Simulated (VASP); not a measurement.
A run of VASP 6.6.1:

Contents of POSCAR:

```
SiS2
1.0
    3.2811377203      0.0000000000      0.0000000000
   -1.6405688601      2.8415486191      0.0000000000
    0.0000000000      0.0000000000      5.8925371536
Si S
1 2
Direct
    0.0000000000      0.0000000000      0.0000000000
    0.3333333333      0.6666666667      0.2228893834
    0.6666666667      0.3333333333      0.7771106166
```

INCAR.step1

```
SYSTEM = SiS2
PREC = Accurate
ENCUT = 500
EDIFF = 1E-8
ISMEAR = 0
SIGMA = 0.01
LREAL = .False.
LASPH = .True.
NELM = 60
ALGO = Normal
LWAVE = .True.
LCHARG = .False.
GGA = PE
```

Contents of INCAR.step2:

```
SYSTEM = SiS2
PREC = Accurate
ENCUT = 500
EDIFF = 1E-8
ISMEAR = 0
SIGMA = 0.01
LREAL = .False.
LASPH = .True.
NELM = 1
ALGO = Exact
LWAVE = .True.
LCHARG = .False.
GGA = PE
NBANDS = 214
LOPTICS = .True.
ISTART = 1
```

INCAR.step3

```
SYSTEM = SiS2
PREC = Accurate
ENCUT = 500
EDIFF = 1E-8
ISMEAR = 0
SIGMA = 0.01
LREAL = .False.
LASPH = .True.
ALGO = EVGW0
LWAVE = .False.
LCHARG = .False.
GGA = PE
NELMGW = 1
NBANDS = 214
ENCUTGW = 140.0
NOMEGA = 96
PRECFOCK = Fast
ISTART = 1
NBANDSGW = 16
OMEGAMAX = 20
```

File KPOINTS:

```
regular mesh
0
Gamma
  6 6 2
  0 0 0
```

Potentials or basis: VASP PAW PBE potentials, release 64 (Si_GW, S_GW).

Launch:

```sh
$ cat potpaw_PBE.64/Si_GW/POTCAR potpaw_PBE.64/S_GW/POTCAR > POTCAR
$ cp INCAR.step1 INCAR
$ mpirun -np 1 vasp_std > vasp.out
$ cp INCAR.step2 INCAR
$ mpirun -np 1 vasp_std > vasp.out
$ cp INCAR.step3 INCAR
$ mpirun -np 1 vasp_std > vasp.out
```

Hardware: 1 thread of AMD EPYC 9R45 96-Core Processor (Zen 5), on a shared host.

Problem. Estimate the wall time of this run.

Solution. Wall time 8.3 min on 1 thread of AMD EPYC 9R45 96-Core Processor (Zen 5), on a shared host, peak memory 0.81 GiB. Counts: k points 14.
